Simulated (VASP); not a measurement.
# Ag (Fm-3m) in VASP: a series of runs

Ag is run at these levels: PBEsol; tasks: single point, relaxation of cell and atoms.

Everything below comes from runs of VASP 6.6.1. Logs are shortened: lines on timing, memory, paths and dates and some standing lists are left out, and cuts for length are marked.

**1. The cell of the first run**

It takes space group Fm-3m (No. 225, cubic). Conventional cell: a = 4.050 Å, b = 4.050 Å, c = 4.050 Å, α = 90.00°, β = 90.00°, γ = 90.00°. Ag (site symmetry m-3m) has 12 Ag at 2.86 Å within 3.8 Å.

**2. Single point, PBEsol**

INCAR reads:

```
ALGO = Normal
EDIFF = 1E-6
ENCUT = 500
GGA = PS
GGA_COMPAT = False
ISIF = 2
ISMEAR = 0
LASPH = True
LCHARG = False
LREAL = False
LWAVE = False
NBANDS = 12
NELM = 120
PREC = Accurate
SIGMA = 0.1
```

KPOINTS reads:

```
k-points
0
Gamma
  7 7 7
```

POSCAR reads:

```
Ag
1.0
    0.0000000000      2.0248912156      2.0248912156
    2.0248912156      0.0000000000      2.0248912156
    2.0248912156      2.0248912156      0.0000000000
Ag
1
Direct
    0.0000000000      0.0000000000      0.0000000000
```

Potentials or basis: VASP PAW PBE potentials, release 64 (Ag).

Run with:

```sh
$ cat potpaw_PBE.64/Ag/POTCAR > POTCAR
$ mpirun -np 1 vasp_std > vasp.out
```

OUTCAR:

```text
EDIFF = 1E-6
   ENCUT = 500
   GGA = PS
   ISIF = 2
   ISMEAR = 0
   LASPH = True
   LREAL = False
   NELM = 120
   PREC = Accurate

 ion  position               nearest neighbor table
   1  0.000  0.000  0.000-

  LATTYP: Found a face centered cubic cell.
 ALAT       =     4.0497824312

  Lattice vectors:

 A1 = (   0.0000000000,   2.0248912156,   2.0248912156)
 A2 = (   2.0248912156,   0.0000000000,   2.0248912156)
 A3 = (   2.0248912156,   2.0248912156,   0.0000000000)

Analysis of symmetry for initial positions (statically):
=====================================================================
 Subroutine PRICEL returns:
 Original cell was already a primitive cell.

 Routine SETGRP: Setting up the symmetry group for a
 face centered cubic supercell.

 Subroutine GETGRP returns: Found 48 space group operations
 (whereof 48 operations were pure point group operations)
 out of a pool of 48 trial point group operations.

The static configuration has the point symmetry O_h .

Analysis of symmetry for dynamics (positions and initial velocities):
=====================================================================
 Subroutine PRICEL returns:
 Original cell was already a primitive cell.

 Routine SETGRP: Setting up the symmetry group for a
 face centered cubic supercell.

 Subroutine GETGRP returns: Found 48 space group operations
 (whereof 48 operations were pure point group operations)
 out of a pool of 48 trial point group operations.

The dynamic configuration has the point symmetry O_h .

 Subroutine INISYM returns: Found 48 space group operations
 (whereof 48 operations are pure point group operations),
 and found     1 'primitive' translations

----------------------------------------------------------------------------------------

                                     Primitive cell

  volume of cell :      16.6049

  direct lattice vectors                    reciprocal lattice vectors
     0.000000000  2.024891216  2.024891216    -0.246926845  0.246926845  0.246926845
     2.024891216  0.000000000  2.024891216     0.246926845 -0.246926845  0.246926845
     2.024891216  2.024891216  0.000000000     0.246926845  0.246926845 -0.246926845

  length of vectors
     2.863628619  2.863628619  2.863628619     0.427689842  0.427689842  0.427689842

  position of ions in fractional coordinates (direct lattice)
     0.000000000  0.000000000  0.000000000

  ion indices of the primitive-cell ions
   primitive index   ion index
                 1           1

----------------------------------------------------------------------------------------

 KPOINTS: k-points

Automatic generation of k-mesh.
 Grid dimensions read from file:
 generate k-points for:    7    7    7

 Generating k-lattice:

  Cartesian coordinates                     Fractional coordinates (reciprocal lattice)
    -0.035275264  0.035275264  0.035275264     0.142857143  0.000000000  0.000000000
     0.035275264 -0.035275264  0.035275264     0.000000000  0.142857143  0.000000000
     0.035275264  0.035275264 -0.035275264     0.000000000  0.000000000  0.142857143

  Length of vectors
     0.061098549  0.061098549  0.061098549

  Shift w.r.t. Gamma in fractional coordinates (k-lattice)
     0.000000000  0.000000000  0.000000000

 Subroutine IBZKPT returns following result:
 ===========================================

 Found     20 irreducible k-points:

 Following reciprocal coordinates:
            Coordinates               Weight
  0.000000  0.000000  0.000000      1.000000
  0.142857  0.000000  0.000000      8.000000
  0.285714  0.000000  0.000000      8.000000
  0.428571  0.000000  0.000000      8.000000
  0.142857  0.142857  0.000000      6.000000
  0.285714  0.142857  0.000000     24.000000
[... 12 lines left out ...]
 -0.428571  0.428571  0.142857     24.000000
 -0.285714  0.428571  0.142857     24.000000
   k-points           NKPTS =     20   k-points in BZ     NKDIM =     20   number of bands    NBANDS=     12
   number of dos      NEDOS =    301   number of ions     NIONS =      1
   total plane-waves  NPLWV =  13824
   dimension x,y,z NGX =    24 NGY =   24 NGZ =   24
   dimension x,y,z NGXF=    48 NGYF=   48 NGZF=   48
   ions per type =               1
   NGX,Y,Z   is equivalent  to a cutoff of  13.93, 13.93, 13.93 a.u.
   NGXF,Y,Z  is equivalent  to a cutoff of  27.87, 27.87, 27.87 a.u.
 SYSTEM =  unknown system
   PREC   = accura    normal or accurate (medium, high low for compatibility)
   ISTART =      0    job   : 0-new  1-cont  2-samecut
   ICHARG =      2    charge: 1-file 2-atom 10-const
   ISPIN  =      1    spin polarized calculation?
   LNONCOLLINEAR =      F non collinear calculations
   LSORBIT =      F    spin-orbit coupling
   LASPH  =      T    aspherical Exc in radial PAW
   ENCUT  =  500.0 eV  36.75 Ry    6.06 a.u.   5.22  5.22  5.22*2*pi/ulx,y,z
   NELM   =    120;   NELMIN=  2; NELMDL= -5     # of ELM steps
   EDIFF  = 0.1E-05   stopping-criterion for ELM
   LREAL  =      F    real-space projection
   EDIFFG = 0.1E-04   stopping-criterion for IOM
   NSW    =      0    number of steps for IOM
   IBRION =     -1    ionic relax: 0-MD 1-quasi-New 2-CG
   NFREE  =      0    steps in history (QN), initial steepest desc. (CG)
   ISIF   =      2    stress and relaxation
   ISYM   =      2    0-nonsym 1-usesym 2-fastsym
   POTIM  = 0.5000    time-step for ionic-motion
   TEBEG  =    0.0;   TEEND  =   0.0 temperature during run
   PSTRESS=    0.0 pullay stress
   NELECT =      11.0000    total number of electrons
   NUPDOWN=      -1.0000    fix difference up-down
   EMIN   =  10.00;   EMAX   =-10.00  energy-range for DOS
   EFERMI =   0.00;   METHOD = LEGACY
   ISMEAR =     0;   SIGMA  =   0.10  broadening in eV -4-tet -1-fermi 0-gaus
   EFERMI_NEDOS =   21; number of points for ismear=-14 and -15
   IALGO  =     38    algorithm
   IMIX   =      4    mixing-type and parameters
     AMIX     =   0.40;   BMIX     =  1.00
     AMIX_MAG =   1.60;   BMIX_MAG =  1.00
  volume/ion in A,a.u.               =      16.60       112.06
  Fermi-wavevector in a.u.,A,eV,Ry     =   1.427121  2.696867 27.710624  2.036673
  Thomas-Fermi vector in A             =   2.547324
   LORBIT       =      0    0 simple, 1 ext, 2 COOP (PROOUT), +10 PAW based schemes
   GGA     = PS    functional components
   LHFCALC =     F    Hartree Fock is set to
   AEXX    =    0.0000 exact exchange contribution
   IVDW    =     0    specifies the selected vdW correction
   LEPSILON=     F    determine dielectric tensor
   LRPA    =     F    only Hartree local field effects (RPA)
 non-spin polarized calculation
 Gauss-broadening in eV      SIGMA  =   0.10
  energy-cutoff  :      500.00
  volume of cell :       16.60
 maximum number of plane-waves:       431
 NGX is ok and might be reduce to    24
   NGX = 11   NGY = 11   NGZ = 11

 number of electron      11.0000001 magnetization

 Free energy of the ion-electron system (eV)
  ---------------------------------------------------
  ext. energy  EPLUGINS =         0.00000000
  ---------------------------------------------------
  free energy    TOTEN  =        -3.36139079 eV

  energy without entropy =       -3.36042548  energy(sigma->0) =       -3.36090814

 E-fermi :   8.9254     XC(G=0): -12.5698

 val. band max:        7.9295992619   @ k =   0.4286   0.2857   0.0000
 cond. band min:       8.9402393518   @ k =   0.4286   0.4286   0.0000
 fundamental gap:      1.0106400899
 Fermi energy:         8.9253598174

 k-point     1 :       0.0000    0.0000    0.0000
  band No.  band energies     occupation
      1       0.5770      2.00000
      2       3.7388      2.00000
      3       3.7388      2.00000
      4       3.7388      2.00000
      5       4.8346      2.00000
      6       4.8346      2.00000
      7      24.6474      0.00000
      8      28.3740      0.00000
      9      28.3740      0.00000
     10      28.3740      0.00000
     11      33.2619      0.00000
     12      34.5664      0.00000

 k-point     2 :       0.1429    0.0000    0.0000
  band No.  band energies     occupation
      1       1.1953      2.00000
      2       3.6280      2.00000
      3       3.8905      2.00000
      4       3.8905      2.00000
      5       4.7963      2.00000
      6       4.7963      2.00000
      7      23.8361      0.00000
      8      25.6803      0.00000
      9      28.6285      0.00000
     10      28.6285      0.00000
     11      32.0814      0.00000
     12      33.5837      0.00000

 k-point     3 :       0.2857    0.0000    0.0000
  band No.  band energies     occupation
      1       2.1301      2.00000
      2       3.9174      2.00000
      3       3.9174      2.00000
      4       4.3560      2.00000
      5       5.0877      2.00000
      6       5.0877      2.00000
      7      18.5239      0.00000
      8      25.0209      0.00000
      9      28.2930      0.00000
     10      28.2930      0.00000
     11      31.9018      0.00000
     12      31.9018      0.00000
[... 226 lines left out ...]
 k-point    19 :      -0.4286    0.4286    0.1429
  band No.  band energies     occupation
      1       2.5233      2.00000
      2       2.6349      2.00000
      3       4.4536      2.00000
      4       5.2550      2.00000
      5       5.7427      2.00000
      6      10.6591      0.00000
      7      17.1218      0.00000
      8      17.6118      0.00000
      9      18.1720      0.00000
     10      28.3603      0.00000
     11      29.7616      0.00000
     12      35.2773      0.00000

 k-point    20 :      -0.2857    0.4286    0.1429
  band No.  band energies     occupation
      1       2.7799      2.00000
      2       3.1639      2.00000
      3       3.7963      2.00000
      4       4.8593      2.00000
      5       5.7361      2.00000
      6      13.4547      0.00000
      7      14.1000      0.00000
      8      16.1035      0.00000
      9      19.1047      0.00000
     10      28.8883      0.00000
     11      32.9767      0.00000
     12      34.5458      0.00000

------------------------ aborting loop because EDIFF is reached ----------------------------------------

  FORCE on cell =-STRESS in cart. coord.  units (eV):
  Direction    XX          YY          ZZ          XY          YZ          ZX
  --------------------------------------------------------------------------------------
  -------------------------------------------------------------------------------------
  Total       -0.0199565     -0.0199565     -0.0199565      0.0000000     -0.0000000      0.0000000
  in kB       -1.9255735     -1.9255735     -1.9255735      0.0000000     -0.0000000      0.0000000
  external PRESSURE =      -1.9255735 kB  Pullay stress =       0.0000000 kB

 VOLUME and BASIS-vectors are now :
 -----------------------------------------------------------------------------
  energy-cutoff  :      500.00
  volume of cell :       16.60
      direct lattice vectors                 reciprocal lattice vectors
     0.000000000  2.024891216  2.024891216    -0.246926845  0.246926845  0.246926845
     2.024891216  0.000000000  2.024891216     0.246926845 -0.246926845  0.246926845
     2.024891216  2.024891216  0.000000000     0.246926845  0.246926845 -0.246926845

 POSITION                                       TOTAL-FORCE (eV/Angst)
 -----------------------------------------------------------------------------------
      0.00000      0.00000      0.00000         0.000000      0.000000      0.000000
 -----------------------------------------------------------------------------------
    total drift:                               -0.000000     -0.000000     -0.000000

  FREE ENERGIE OF THE ION-ELECTRON SYSTEM (eV)
  ---------------------------------------------------
  free  energy   TOTEN  =        -3.3613907928 eV

  energy  without entropy=       -3.3604254826  energy(sigma->0) =       -3.36090814
```

Run time: 4.9 s. Hardware: 1 thread of AMD EPYC 7R13 (Zen 3), shared host; peak memory 0.1 GiB.

What came out:

| Property | Result |
| --- | --- |
| Free energy | -3.3614 eV |
| Pressure | -0.2 GPa |
| Band gap on the k mesh | zero (an odd number of electrons rules out a gap without spin polarisation) |

Caveat: the k points lie up to 0.38 Å⁻¹ apart, too coarse for converged energies and pressures of a metal; the PAW data sets were made with another functional, which shifts forces and pressure a little.

**3. Relaxation of cell and atoms, PBEsol**

This run uses another cell than the first one, of 17.05 Å³/atom.

INCAR reads:

```
SYSTEM = Ag
PREC = Accurate
ENCUT = 500
EDIFF = 1E-7
ISMEAR = 0
SIGMA = 0.1
LREAL = .FALSE.
LASPH = .TRUE.
NELM = 120
ALGO = Normal
ISIF = 3
LWAVE = .FALSE.
LCHARG = .FALSE.
GGA = PS
IBRION = 2
NSW = 80
EDIFFG = -0.01
GGA_COMPAT = .FALSE.
NELMIN = 4
```

KPOINTS reads:

```
regular mesh
0
G
  7 7 7
  0 0 0
```

POSCAR reads:

```
Ag
1.0
    0.0000000000      2.0427500000      2.0427500000
    2.0427500000      0.0000000000      2.0427500000
    2.0427500000      2.0427500000      0.0000000000
Ag
1
Direct
    0.0000000000      0.0000000000      0.0000000000
```

Potentials or basis: VASP PAW PBE potentials, release 64 (Ag).

Run with:

```sh
$ cat potpaw_PBE.64/Ag/POTCAR > POTCAR
$ mpirun -np 1 vasp_std > vasp.out
```

It took 12 s on 1 thread of AMD EPYC 7R13 (Zen 3), shared host; peak memory 0.11 GiB.

The run converged. Its results:

```yaml
Free_energy: -3.3616 eV
Relaxed_volume: 16.58 Å³/atom
Relaxed_cell: a = 2.862 Å, b = 2.862 Å, c = 2.862 Å, α = 60.00°, β = 60.00°, γ = 60.00°
Space_group_after_relaxing_to_0.1_Å: Fm-3m (No. 225)
Energy_gained_by_relaxing: 4.8 meV/atom
Ionic_steps: 3
Pressure_after_relaxing: 0.0 GPa
Band_gap_on_the_k_mesh: zero (an odd number of electrons rules out a gap without spin polarisation)
```

Step by step:
| step | energy change (eV) | largest force (eV/Å) | pressure (GPa) | volume (Å³) |
| --- | --- | --- | --- | --- |
| 1 | 0.0000 | 0.0000 | -3.12 | 17.05 |
| 2 | -0.0022 | 0.0000 | 2.58 | 16.24 |
| 3 | -0.0048 | 0.0000 | 0.00 | 16.58 |

Final structure:
```xyz
1
Lattice="0.0000 2.0237 2.0237 2.0237 0.0000 2.0237 2.0237 2.0237 0.0000" Properties=species:S:1:pos:R:3 pbc="T T T"
Ag    0.0000    0.0000    0.0000
```

Levels at points of the mesh, in eV from the Fermi level:
```
           k point  band 2  band 3  band 4  band 5  band 6  band 7  band 8  band 9
(0.00, 0.00, 0.00)   -5.19   -5.19   -5.19   -4.09   -4.09   15.73   19.46   19.46
```

Caveat: the k points lie up to 0.38 Å⁻¹ apart in the final cell, too coarse for converged energies and pressures of a metal; the PAW data sets were made with another functional, which shifts forces and pressure a little.

The gap in the log of VASP goes by the Fermi energy; the results here count the filled bands.